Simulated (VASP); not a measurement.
Here is a VASP 6.6.1 calculation.

INCAR

```
SYSTEM = AgI
ALGO = Normal ; EDIFF = 1E-6
ENCUT = 500 ; GGA = PE
GGA_COMPAT = .FALSE. ; ISIF = 2
ISMEAR = -1 ; LASPH = .TRUE.
LCHARG = .TRUE. ; LELF = .TRUE.
LREAL = .FALSE. ; LVHAR = .TRUE.
LWAVE = .FALSE. ; NBANDS = 16
NELM = 120 ; PREC = Accurate
SIGMA = 0.05
```

The input KPOINTS:

```
k-points
0
G
  7 7 7
  0 0 0
```

The input POSCAR:

```
AgI
1.0
    0.0000000000      3.2579343995      3.2579343995
    3.2579343995      0.0000000000      3.2579343995
    3.2579343995      3.2579343995      0.0000000000
I Ag
1 1
Direct
    0.7500000000      0.7500000000      0.7500000000
    0.0000000000      0.0000000000      0.0000000000
```

Potentials or basis: VASP PAW PBE potentials, release 64 (I, Ag).

The run is started by

```bash
$ cat potpaw_PBE.64/I/POTCAR potpaw_PBE.64/Ag/POTCAR > POTCAR
$ mpirun -np 1 vasp_std > vasp.out
```

(1) Predict the pressure.

(2) What does it give for the band gap on the k mesh?

Answers

(1) 1.5 GPa.

(2) 1.34 eV, direct.

Caveat: spin-orbit coupling is left out, which moves the levels of the heavy elements.

Time and hardware: the PBE single point behind this (2 atoms in its input) took 29 s of wall time on one MPI rank of Intel Xeon 8259CL. The host was shared, so the time is rough.
